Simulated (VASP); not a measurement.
**Sn2TeO3: single point with PBE**

Crystal: Sn2TeO3.

```xyz
6
Lattice="1.9948 -8.6554 0.0000 1.9948 8.6554 0.0000 0.0000 0.0000 3.1179" Properties=species:S:1:pos:R:3 pbc="T T T"
Sn    1.9948   -2.9050    0.0000
Sn    1.9948    2.9050    0.0000
Te    0.0000    0.0000    1.5590
O     1.9948    5.0696    0.0000
O     1.9948   -5.0696    0.0000
O     1.9948    0.0000    0.0000
```

The cell was generated, and may not be a known phase.

```json
{
 "Program": "VASP 6.6.1",
 "Task": "single point",
 "Functional": "PBE",
 "Potentials or basis": "VASP PAW PBE potentials, release 64 (Sn_d, Te, O)",
 "Cutoff": "600 eV",
 "k mesh": "3 × 3 × 3",
 "Occupations": "gaussian, width 0.15 eV",
 "Spin": "no spin polarisation",
 "Dipole correction": "no",
 "Further INCAR settings": "ALGO = Normal; EDIFF = 1e-06; NBANDS = 35"
}
```

```
Pressure               : -0.1 GPa
Largest force          : 0.050 eV/Å
Band gap on the k mesh : zero (bands 26 and 27 overlap by 0.08 eV)
```

Forces in eV/Å, atoms in the order of the input:
```
Sn   0.000  0.009  0.000
Sn   0.000 -0.009  0.000
Te   0.000  0.000  0.000
O    0.000  0.050  0.000
O    0.000 -0.050  0.000
O    0.000  0.000  0.000
```

Stress tensor (GPa, compression positive):
```
-0.28  0.00  0.00
 0.00  0.20  0.00
 0.00  0.00 -0.12
```

Levels at points of the mesh, in eV from the Fermi level:
```csv
k point,band 24,band 25,band 26,band 27,band 28,band 29
"(0.00, 0.00, 0.00)",-1.14,-0.28,-0.06,3.27,3.74,4.42
```

Wall time 110 s on 1 thread of Intel(R) Xeon(R) Platinum 8259CL CPU @ 2.50GHz (Skylake/Cascade Lake) (shared host), peak memory 0.36 GiB.

Caveat: the k points lie up to 0.67 Å⁻¹ apart; semilocal functionals underestimate gaps, and a narrow one can read as zero; spin-orbit coupling is left out, which moves the levels of the heavy elements.
